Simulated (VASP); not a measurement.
PtS2, 3 atoms in the cell. The cell holds a slab with vacuum, 3 atoms: a = 3.492 Å, b = 3.492 Å, c = 24.100 Å, α = 90.00°, β = 90.00°, γ = 120.00°. 

* Program: VASP 6.6.1
* Task: single point
* Functional: LDA
* Potentials or basis: VASP PAW LDA potentials, release 64 (S, Pt)
* Cutoff: 400 eV
* k mesh: 12 × 12 × 1
* Occupations: gaussian, width 0.04 eV
* Spin: no spin polarisation
* Dipole correction: yes
* Further INCAR settings: ALGO = Normal; EDIFF = 1e-06; NBANDS = 18; NELMDL = -8

Potentials or basis: VASP PAW LDA potentials, release 64 (S, Pt).

The run is started by

```bash
$ cat potpaw_LDA.64/S/POTCAR potpaw_LDA.64/Pt/POTCAR > POTCAR
$ mpirun -np 1 vasp_std > vasp.out
```

Hardware: 1 thread of Intel(R) Xeon(R) Platinum 8259CL CPU @ 2.50GHz (Skylake/Cascade Lake), with other jobs on the host.

Problem. How long does it take, and how much memory?

Solution. Run time: 61 s on 1 thread of Intel(R) Xeon(R) Platinum 8259CL CPU @ 2.50GHz (Skylake/Cascade Lake), on a shared host, peak memory 0.25 GiB. Counts: scf iterations 22, k points 19.
